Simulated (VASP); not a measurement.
# Ga7As (P-43m) in VASP: single point with PBE

Aim: the single point of Ga7As with PBE.

All numbers are computed with VASP 6.6.1; they aren't measurements. Logs are shortened: lines on timing, memory, paths and dates and some standing lists are left out, and cuts for length are marked.

## (1) The cell of the first run

The structure is cubic, space group P-43m (No. 215). The conventional cell has a = 5.907 Å, b = 5.907 Å, c = 5.907 Å, α = 90.00°, β = 90.00°, γ = 90.00°. Within 3.2 Å of Ga (site symmetry 3m) lie 1 As at 2.45 Å and 3 Ga at 2.59 Å. Within 3.4 Å of Ga (site symmetry -42m) lie 4 Ga at 2.59 Å. Within 3.2 Å of As (site symmetry -43m) lie 4 Ga at 2.45 Å.

The cell was generated, and may not be a known phase.

## (2) Single point, PBE

INCAR reads:

```
SYSTEM = Ga7As
ALGO = Normal
EDIFF = 1E-6
ENCUT = 500
GGA = PE
GGA_COMPAT = .FALSE.
ISIF = 2
ISMEAR = 0
LASPH = .TRUE.
LCHARG = .FALSE.
LREAL = .FALSE.
LWAVE = .FALSE.
NBANDS = 58
NELM = 120
PREC = Accurate
SIGMA = 0.2
```

KPOINTS reads:

```
k-points
0
G
  3 3 3
  0 0 0
```

POSCAR reads:

```
Ga7As
1.0
    5.9071525559      0.0000000000      0.0000000000
    0.0000000000      5.9071525559      0.0000000000
    0.0000000000      0.0000000000      5.9071525559
Ga As
7 1
Direct
    0.2397065491      0.2397065491      0.2397065491
    0.0000000000      0.5000000000      0.5000000000
    0.5000000000      0.5000000000      0.0000000000
    0.5000000000      0.0000000000      0.5000000000
    0.7602934509      0.2397065491      0.7602934509
    0.7602934509      0.7602934509      0.2397065491
    0.2397065491      0.7602934509      0.7602934509
    0.0000000000      0.0000000000      0.0000000000
```

Potentials or basis: VASP PAW PBE potentials, release 64 (Ga_d, As).

Command:

```bash
$ cat potpaw_PBE.64/Ga_d/POTCAR potpaw_PBE.64/As/POTCAR > POTCAR
$ mpirun -np 1 vasp_std > vasp.out
```

OUTCAR:

```text
SYSTEM = Ga7As
   EDIFF = 1E-6
   ENCUT = 500
   GGA = PE
   ISIF = 2
   ISMEAR = 0
   LASPH = .TRUE.
   LREAL = .FALSE.
   NELM = 120
   PREC = Accurate

 ion  position               nearest neighbor table
   1  0.240  0.240  0.240-   8 2.45   3 2.59   4 2.59   2 2.59
   2  0.000  0.500  0.500-   1 2.59   5 2.59   6 2.59   7 2.59
   3  0.500  0.500  0.000-   1 2.59   5 2.59   6 2.59   7 2.59
   4  0.500  0.000  0.500-   1 2.59   5 2.59   6 2.59   7 2.59
   5  0.760  0.240  0.760-   8 2.45   3 2.59   4 2.59   2 2.59
   6  0.760  0.760  0.240-   8 2.45   3 2.59   4 2.59   2 2.59
   7  0.240  0.760  0.760-   8 2.45   3 2.59   4 2.59   2 2.59
   8  0.000  0.000  0.000-   1 2.45   5 2.45   6 2.45   7 2.45

  LATTYP: Found a simple cubic cell.
 ALAT       =     5.9071525559

  Lattice vectors:

 A1 = (   5.9071525559,   0.0000000000,   0.0000000000)
 A2 = (   0.0000000000,   5.9071525559,   0.0000000000)
 A3 = (   0.0000000000,   0.0000000000,   5.9071525559)

Analysis of symmetry for initial positions (statically):
=====================================================================
 Subroutine PRICEL returns:
 Original cell was already a primitive cell.

 Routine SETGRP: Setting up the symmetry group for a
 simple cubic supercell.

 Subroutine GETGRP returns: Found 24 space group operations
 (whereof 24 operations were pure point group operations)
 out of a pool of 48 trial point group operations.

The static configuration has the point symmetry T_d .

Analysis of symmetry for dynamics (positions and initial velocities):
=====================================================================
 Subroutine PRICEL returns:
 Original cell was already a primitive cell.

 Routine SETGRP: Setting up the symmetry group for a
 simple cubic supercell.

 Subroutine GETGRP returns: Found 24 space group operations
 (whereof 24 operations were pure point group operations)
 out of a pool of 48 trial point group operations.

The dynamic configuration has the point symmetry T_d .

 Subroutine INISYM returns: Found 24 space group operations
 (whereof 24 operations are pure point group operations),
 and found     1 'primitive' translations

----------------------------------------------------------------------------------------

                                     Primitive cell

[... 85 lines left out ...]
   IBRION =     -1    ionic relax: 0-MD 1-quasi-New 2-CG
   NFREE  =      0    steps in history (QN), initial steepest desc. (CG)
   ISIF   =      2    stress and relaxation
   ISYM   =      2    0-nonsym 1-usesym 2-fastsym
   POTIM  = 0.5000    time-step for ionic-motion
   TEBEG  =    0.0;   TEEND  =   0.0 temperature during run
   PSTRESS=    0.0 pullay stress
   NELECT =      96.0000    total number of electrons
   NUPDOWN=      -1.0000    fix difference up-down
   EMIN   =  10.00;   EMAX   =-10.00  energy-range for DOS
   EFERMI =   0.00;   METHOD = LEGACY
   ISMEAR =     0;   SIGMA  =   0.20  broadening in eV -4-tet -1-fermi 0-gaus
   EFERMI_NEDOS =   21; number of points for ismear=-14 and -15
   IALGO  =     38    algorithm
   IMIX   =      4    mixing-type and parameters
     AMIX     =   0.40;   BMIX     =  1.00
     AMIX_MAG =   1.60;   BMIX_MAG =  1.00
  volume/ion in A,a.u.               =      25.77       173.88
  Fermi-wavevector in a.u.,A,eV,Ry     =   1.268977  2.398019 21.909494  1.610302
  Thomas-Fermi vector in A             =   2.402043
   LORBIT       =      0    0 simple, 1 ext, 2 COOP (PROOUT), +10 PAW based schemes
   GGA     = PE    functional components
   LHFCALC =     F    Hartree Fock is set to
   AEXX    =    0.0000 exact exchange contribution
   IVDW    =     0    specifies the selected vdW correction
   LEPSILON=     F    determine dielectric tensor
   LRPA    =     F    only Hartree local field effects (RPA)
 non-spin polarized calculation
 Gauss-broadening in eV      SIGMA  =   0.20
  energy-cutoff  :      500.00
  volume of cell :      206.13
 maximum number of plane-waves:      5238
 NGX is ok and might be reduce to    48

 number of electron      95.9999866 magnetization

 Free energy of the ion-electron system (eV)
  ---------------------------------------------------
  ext. energy  EPLUGINS =         0.00000000
  ---------------------------------------------------
  free energy    TOTEN  =       -23.90075149 eV

  energy without entropy =      -23.74955212  energy(sigma->0) =      -23.82515181

 E-fermi :   2.5211     XC(G=0):  -9.1571

 val. band max:        2.4629523916   @ k =   0.3333   0.3333   0.3333
 cond. band min:       2.6426300261   @ k =   0.3333   0.3333   0.0000
 fundamental gap:      0.1796776345
 Fermi energy:         2.5211244616

 k-point     1 :       0.0000    0.0000    0.0000
  band No.  band energies     occupation
      1     -12.1304      2.00000
      2     -12.1304      2.00000
      3     -12.1304      2.00000
      4     -12.1227      2.00000
      5     -12.1227      2.00000
      6     -12.1227      2.00000
[... 233 lines left out ...]
     57       8.0313      0.00000
     58       8.0326      0.00000

------------------------ aborting loop because EDIFF is reached ----------------------------------------

  FORCE on cell =-STRESS in cart. coord.  units (eV):
  Direction    XX          YY          ZZ          XY          YZ          ZX
  --------------------------------------------------------------------------------------
  -------------------------------------------------------------------------------------
  Total        0.1850070      0.1850070      0.1850070      0.0000000     -0.0000000      0.0000000
  in kB        1.4380173      1.4380173      1.4380173      0.0000000     -0.0000000      0.0000000
  external PRESSURE =       1.4380173 kB  Pullay stress =       0.0000000 kB

 VOLUME and BASIS-vectors are now :
 -----------------------------------------------------------------------------
  energy-cutoff  :      500.00
  volume of cell :      206.13
      direct lattice vectors                 reciprocal lattice vectors
     5.907152556  0.000000000  0.000000000     0.169286300  0.000000000  0.000000000
     0.000000000  5.907152556  0.000000000     0.000000000  0.169286300  0.000000000
     0.000000000  0.000000000  5.907152556     0.000000000  0.000000000  0.169286300

 POSITION                                       TOTAL-FORCE (eV/Angst)
 -----------------------------------------------------------------------------------
      1.41598      1.41598      1.41598         0.048617      0.048617      0.048617
      0.00000      2.95358      2.95358         0.000000     -0.000000     -0.000000
      2.95358      2.95358      0.00000         0.000000     -0.000000     -0.000000
      2.95358      0.00000      2.95358         0.000000     -0.000000     -0.000000
      4.49117      1.41598      4.49117        -0.048617      0.048617     -0.048617
      4.49117      4.49117      1.41598        -0.048617     -0.048617      0.048617
      1.41598      4.49117      4.49117         0.048617     -0.048617     -0.048617
      0.00000      0.00000      0.00000         0.000000     -0.000000     -0.000000
 -----------------------------------------------------------------------------------
    total drift:                               -0.000000     -0.000000     -0.000000

  FREE ENERGIE OF THE ION-ELECTRON SYSTEM (eV)
  ---------------------------------------------------
  free  energy   TOTEN  =       -23.9007514871 eV

  energy  without entropy=      -23.7495521248  energy(sigma->0) =      -23.82515181
```

OSZICAR:

```text
N       E                     dE             d eps       ncg     rms          rms(c)
DAV:   1     0.856051910185E+03    0.85605E+03   -0.44333E+04   496   0.267E+03
DAV:   2     0.117768205619E+03   -0.73828E+03   -0.71139E+03   472   0.672E+02
DAV:   3    -0.160747297378E+02   -0.13384E+03   -0.12790E+03   542   0.195E+02
DAV:   4    -0.238001127195E+02   -0.77254E+01   -0.75705E+01   526   0.481E+01
DAV:   5    -0.240969850245E+02   -0.29687E+00   -0.29622E+00   584   0.967E+00    0.388E+00
DAV:   6    -0.238883238119E+02    0.20866E+00   -0.55360E-01   600   0.627E+00    0.219E+00
DAV:   7    -0.238974965285E+02   -0.91727E-02   -0.29820E-01   496   0.454E+00    0.821E-01
DAV:   8    -0.238987286470E+02   -0.12321E-02   -0.66206E-02   568   0.584E+00    0.214E-01
DAV:   9    -0.238998803567E+02   -0.11517E-02   -0.16831E-02   624   0.245E+00    0.791E-02
DAV:  10    -0.239005366342E+02   -0.65628E-03   -0.68892E-03   632   0.556E-01    0.543E-02
DAV:  11    -0.239007266007E+02   -0.18997E-03   -0.13194E-03   504   0.340E-01    0.220E-02
DAV:  12    -0.239007471784E+02   -0.20578E-04   -0.19287E-04   496   0.534E-01    0.133E-02
DAV:  13    -0.239007516451E+02   -0.44668E-05   -0.69361E-05   584   0.185E-01    0.482E-03
DAV:  14    -0.239007514871E+02    0.15806E-06   -0.97875E-06   480   0.999E-02
   1 F= -.23900751E+02 E0= -.23825152E+02  d E =-.151199E+00
```

stdout:

```text
POSCAR found type information on POSCAR GaAs
 POSCAR found :  2 types and       8 ions
 scaLAPACK will be used
 LDA part: xc-table for (Slater+PW92), standard interpolation
 POSCAR, INCAR and KPOINTS ok, starting setup
 FFT: planning ... GRIDC
 FFT: planning ... GRID_SOFT
 FFT: planning ... GRID
 WAVECAR not read
 entering main loop
```

Run time: 64 s. Hardware: 1 thread of Intel Xeon 8481C, shared host; peak memory 0.31 GiB.

Results:

```yaml
Free_energy: -23.9008 eV
Pressure: 0.1 GPa
Largest_force: 0.084 eV/Å
Band_gap_on_the_k_mesh: zero (bands 48 and 49 overlap by 0.24 eV)
```

Forces in eV/Å, atoms in the order of the input:
```
Ga   0.049  0.049  0.049
Ga   0.000  0.000  0.000
Ga   0.000  0.000  0.000
Ga   0.000  0.000  0.000
Ga  -0.049  0.049 -0.049
Ga  -0.049 -0.049  0.049
Ga   0.049 -0.049 -0.049
As   0.000  0.000  0.000
```

Caveat: semilocal functionals underestimate gaps, and a narrow one can read as zero.

The gap in the log of VASP goes by the Fermi energy; the results here count the filled bands.